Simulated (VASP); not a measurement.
# BeGe2O3 (P1) in VASP: single point with PBEsol

Aim: the single point of BeGe2O3 with PBEsol.

Program: VASP 6.6.1. These are calculated values, not measurements. Logs are shortened: lines on timing, memory, paths and dates and some standing lists are left out, and cuts for length are marked.

## Step 1: The cell of the first run

The typed cell holds 6 atoms: a = 5.194 Å, b = 6.059 Å, c = 2.842 Å, α = 90.05°, β = 89.85°, γ = 105.98°.

## Step 2: Single point, PBEsol

Contents of INCAR:

```
  ALGO = Normal
  EDIFF = 1E-6
  ENCUT = 600
  GGA = PS
  GGA_COMPAT = False
  ISIF = 2
  ISMEAR = -1
  LASPH = True
  LCHARG = True
  LELF = True
  LREAL = False
  LVHAR = True
  LWAVE = False
  NBANDS = 33
  NELM = 120
  PREC = Accurate
  SIGMA = 0.05
```

Contents of KPOINTS:

```
k-points
0
Gamma
  6 6 6
```

Contents of POSCAR:

```
BeGe2O3
1.0
    5.1734527865      0.4601360074      0.0094748449
   -2.1777793745      5.6545821373     -0.0068691697
    0.0022220462      0.0018952355      2.8424253265
Be Ge O
1 2 3
Direct
   -0.2309796600     -0.2372848008      0.4233408905
    0.2906094760      0.7562427776     -0.0755205504
    0.6499804128      0.1661795009     -0.0771144495
    0.8149695816      0.0307913777      0.4217736496
    0.0174716928      0.6695617997      0.4255969411
    0.4703429672      0.6208195768      0.4231115411
```

Potentials or basis: VASP PAW PBE potentials, release 64 (Be, Ge_d, O).

The run is started by

```sh
$ cat potpaw_PBE.64/Be/POTCAR potpaw_PBE.64/Ge_d/POTCAR potpaw_PBE.64/O/POTCAR > POTCAR
$ mpirun -np 1 vasp_std > vasp.out
```

OUTCAR:

```text
EDIFF = 1E-6
   ENCUT = 600
   GGA = PS
   ISIF = 2
   ISMEAR = -1
   LASPH = True
   LREAL = False
   NELM = 120
   PREC = Accurate

 ion  position               nearest neighbor table
   1  0.769  0.763  0.423-   5 1.54   6 1.55   4 1.58
   2  0.291  0.756  0.924-   5 1.97   5 1.97   6 2.00   6 2.00   3 2.66
   3  0.650  0.166  0.923-   4 1.95   4 1.95   2 2.66
   4  0.815  0.031  0.422-   1 1.58   3 1.95   3 1.95
   5  0.017  0.670  0.426-   1 1.54   2 1.97   2 1.97
   6  0.470  0.621  0.423-   1 1.55   2 2.00   2 2.00

  LATTYP: Found a triclinic cell.
 ALAT       =     5.1938837735
 B/A-ratio  =     1.1666532034
 C/A-ratio  =     0.5472642344
 COS(alpha) =     0.0007923711
 COS(beta)  =     0.0026619679
 COS(gamma) =     0.2753174033

  Lattice vectors:

 A1 = (  -5.1734527865,  -0.4601360074,  -0.0094748449)
 A2 = (  -2.1777793745,   5.6545821373,  -0.0068691697)
 A3 = (  -0.0022220462,  -0.0018952355,  -2.8424253265)

Analysis of symmetry for initial positions (statically):
=====================================================================
 Subroutine PRICEL returns:
 Original cell was already a primitive cell.

 Routine SETGRP: Setting up the symmetry group for a
 triclinic supercell.

 Subroutine GETGRP returns: Found  1 space group operations
 (whereof  1 operations were pure point group operations)
 out of a pool of  2 trial point group operations.

The static configuration has the point symmetry C_1 .

Analysis of symmetry for dynamics (positions and initial velocities):
=====================================================================
 Subroutine PRICEL returns:
 Original cell was already a primitive cell.

 Routine SETGRP: Setting up the symmetry group for a
 triclinic supercell.

 Subroutine GETGRP returns: Found  1 space group operations
 (whereof  1 operations were pure point group operations)
 out of a pool of  2 trial point group operations.

The dynamic configuration has the point symmetry C_1 .

 Subroutine INISYM returns: Found  1 space group operations
 (whereof  1 operations are pure point group operations),
 and found     1 'primitive' translations

----------------------------------------------------------------------------------------

                                     Primitive cell

  volume of cell :      85.9997
[... 97 lines left out ...]
   EDIFF  = 0.1E-05   stopping-criterion for ELM
   LREAL  =      F    real-space projection
   EDIFFG = 0.1E-04   stopping-criterion for IOM
   NSW    =      0    number of steps for IOM
   IBRION =     -1    ionic relax: 0-MD 1-quasi-New 2-CG
   NFREE  =      0    steps in history (QN), initial steepest desc. (CG)
   ISIF   =      2    stress and relaxation
   ISYM   =      2    0-nonsym 1-usesym 2-fastsym
   POTIM  = 0.5000    time-step for ionic-motion
   TEBEG  =    0.0;   TEEND  =   0.0 temperature during run
   PSTRESS=    0.0 pullay stress
   NELECT =      48.0000    total number of electrons
   NUPDOWN=      -1.0000    fix difference up-down
   EMIN   =  10.00;   EMAX   =-10.00  energy-range for DOS
   EFERMI =   0.00;   METHOD = LEGACY
   ISMEAR =    -1;   SIGMA  =   0.05  broadening in eV -4-tet -1-fermi 0-gaus
   EFERMI_NEDOS =   21; number of points for ismear=-14 and -15
   IALGO  =     38    algorithm
   IMIX   =      4    mixing-type and parameters
     AMIX     =   0.40;   BMIX     =  1.00
     AMIX_MAG =   1.60;   BMIX_MAG =  1.00
  volume/ion in A,a.u.               =      14.33        96.73
  Fermi-wavevector in a.u.,A,eV,Ry     =   1.347896  2.547153 24.719368  1.816822
  Thomas-Fermi vector in A             =   2.475609
   LORBIT       =      0    0 simple, 1 ext, 2 COOP (PROOUT), +10 PAW based schemes
   GGA     = PS    functional components
   LHFCALC =     F    Hartree Fock is set to
   AEXX    =    0.0000 exact exchange contribution
   IVDW    =     0    specifies the selected vdW correction
   LEPSILON=     F    determine dielectric tensor
   LRPA    =     F    only Hartree local field effects (RPA)
 non-spin polarized calculation
  energy-cutoff  :      600.00
  volume of cell :       86.00
 maximum number of plane-waves:      2888
 NGX is ok and might be reduce to    42
   NGX = 21   NGY = 25   NGZ = 11

 number of electron      48.0000008 magnetization

 Free energy of the ion-electron system (eV)
  ---------------------------------------------------
  ext. energy  EPLUGINS =         0.00000000
  ---------------------------------------------------
  free energy    TOTEN  =       -37.88370646 eV

  energy without entropy =      -37.88370645  energy(sigma->0) =      -37.88370645

 E-fermi :   3.5729     XC(G=0):  -9.6654

 val. band max:        2.8589956583   @ k =  -0.0000   0.5000   0.5000
 cond. band min:       4.2695620909   @ k =   0.0000   0.0000   0.0000
 fundamental gap:      1.4105664326
 Fermi energy:         3.5728513428

 k-point     1 :       0.0000    0.0000    0.0000
  band No.  band energies     occupation
      1     -21.6095      2.00000
      2     -21.4977      2.00000
      3     -21.4884      2.00000
      4     -21.4844      2.00000
      5     -21.4347      2.00000
      6     -21.2185      2.00000
[... 853 lines left out ...]
     32      12.7253      0.00000
     33      14.0905      0.00000

 [... further k-points ...]

------------------------ aborting loop because EDIFF is reached ----------------------------------------

  FORCE on cell =-STRESS in cart. coord.  units (eV):
  Direction    XX          YY          ZZ          XY          YZ          ZX
  --------------------------------------------------------------------------------------
  -------------------------------------------------------------------------------------
  Total        0.0877949      0.0315854      0.0246439     -0.0189642     -0.0009091     -0.0019929
  in kB        1.6356209      0.5884370      0.4591159     -0.3533045     -0.0169363     -0.0371286
  external PRESSURE =       0.8943913 kB  Pullay stress =       0.0000000 kB

 VOLUME and BASIS-vectors are now :
 -----------------------------------------------------------------------------
  energy-cutoff  :      600.00
  volume of cell :       86.00
      direct lattice vectors                 reciprocal lattice vectors
     5.173452787  0.460136007  0.009474845     0.186892937  0.071978838 -0.000194095
    -2.177779375  5.654582137 -0.006869170    -0.015208006  0.170990463 -0.000102122
     0.002222046  0.001895236  2.842425326    -0.000659735  0.000173294  0.351812633

 POSITION                                       TOTAL-FORCE (eV/Angst)
 -----------------------------------------------------------------------------------
      2.31841      4.66749      1.20536         0.024614     -0.021034     -0.000031
     -0.14142      4.41171      2.62532        -0.009293      0.009359     -0.000862
      3.00279      1.24050      2.62825        -0.026387      0.038955      0.000989
      4.15009      0.54991      1.20637         0.008663      0.011473     -0.000979
     -1.36682      3.79494      1.20529         0.013838     -0.007078     -0.000002
      1.08223      3.72770      1.20285        -0.011435     -0.031674      0.000886
 -----------------------------------------------------------------------------------
    total drift:                               -0.000541      0.001078      0.000738

  FREE ENERGIE OF THE ION-ELECTRON SYSTEM (eV)
  ---------------------------------------------------
  free  energy   TOTEN  =       -37.8837064629 eV

  energy  without entropy=      -37.8837064454  energy(sigma->0) =      -37.88370645
```

OSZICAR:

```text
N       E                     dE             d eps       ncg     rms          rms(c)
DAV:   1     0.543229389464E+03    0.54323E+03   -0.25081E+04  9372   0.360E+03
DAV:   2     0.604921600342E+02   -0.48274E+03   -0.44713E+03  7632   0.877E+02
DAV:   3    -0.360475168332E+02   -0.96540E+02   -0.93475E+02  8797   0.217E+02
DAV:   4    -0.424763132855E+02   -0.64288E+01   -0.63947E+01  8792   0.676E+01
DAV:   5    -0.426483666520E+02   -0.17205E+00   -0.17192E+00  8784   0.110E+01    0.126E+01
DAV:   6    -0.379835506689E+02    0.46648E+01   -0.13780E+01 12059   0.607E+01    0.494E+00
DAV:   7    -0.379569854511E+02    0.26565E-01   -0.19326E+00  8562   0.927E+00    0.290E+00
DAV:   8    -0.378964815836E+02    0.60504E-01   -0.38571E-01  9894   0.517E+00    0.831E-01
DAV:   9    -0.378818268124E+02    0.14655E-01   -0.57555E-02 11072   0.266E+00    0.182E-01
DAV:  10    -0.378829782205E+02   -0.11514E-02   -0.78517E-03  7974   0.566E-01    0.974E-02
DAV:  11    -0.378835349926E+02   -0.55677E-03   -0.65883E-04  8603   0.163E-01    0.417E-02
DAV:  12    -0.378836707588E+02   -0.13577E-03   -0.13616E-04  8047   0.761E-02    0.132E-02
DAV:  13    -0.378836986428E+02   -0.27884E-04   -0.22221E-05  8574   0.356E-02    0.557E-03
DAV:  14    -0.378837051149E+02   -0.64721E-05   -0.69624E-06  7220   0.158E-02    0.428E-03
DAV:  15    -0.378837063225E+02   -0.12076E-05   -0.16602E-06  6925   0.951E-03    0.150E-03
DAV:  16    -0.378837064629E+02   -0.14035E-06   -0.32132E-07  5459   0.494E-03
   1 F= -.37883706E+02 E0= -.37883706E+02  d E =-.175299E-07
```

Wall time 9.1 min (1 thread of Intel Xeon 8259CL, shared host); peak memory 0.44 GiB.

What came out:

- Free energy: -37.8837 eV
- Pressure: 0.1 GPa
- Largest force: 0.047 eV/Å
- Band gap on the k mesh: 1.41 eV (least direct gap 1.72 eV)

Forces on the atoms (eV/Å):
```
Be   0.025 -0.021  0.000
Ge  -0.009  0.009 -0.001
Ge  -0.026  0.039  0.001
O    0.009  0.011 -0.001
O    0.014 -0.007  0.000
O   -0.011 -0.032  0.001
```

Stress tensor (GPa, compression positive):
```
 0.16 -0.04  0.00
-0.04  0.06  0.00
 0.00  0.00  0.05
```

Levels at points of the mesh, in eV from the valence-band top:
```
           k point  band 20  band 21  band 22  band 23  band 24  band 25  band 26  band 27  band 28  band 29
(0.00, 0.00, 0.00)    -3.22    -3.19    -2.56    -2.28    -0.33     1.41     3.79     4.87     5.68     7.02
(0.50, 0.00, 0.00)    -3.47    -3.04    -2.50    -2.40    -0.65     2.48     2.90     4.44     5.61     8.03
(0.00, 0.50, 0.00)    -3.25    -2.84    -2.28    -2.17    -1.72     2.18     3.57     4.79     5.60     7.48
(0.50, 0.50, 0.00)    -3.47    -2.98    -2.51    -2.11    -0.51     1.97     2.22     5.16     6.63     8.07
(0.00, 0.00, 0.50)    -3.15    -2.65    -2.47    -2.11    -0.91     1.67     1.71     4.94     5.49     5.52
(0.50, 0.00, 0.50)    -3.73    -2.89    -2.57    -2.26    -0.42     2.19     3.56     4.04     5.11     5.30
(0.00, 0.50, 0.50)    -3.37    -2.80    -2.69    -2.06     0.00     1.72     2.27     4.29     4.43     5.97
(0.50, 0.50, 0.50)    -3.74    -2.90    -2.60    -2.25    -0.42     2.36     3.52     4.26     5.35     6.20
```

Caveat: the PAW data sets were made with another functional, which shifts forces and pressure a little. A k mesh can miss the band edges.
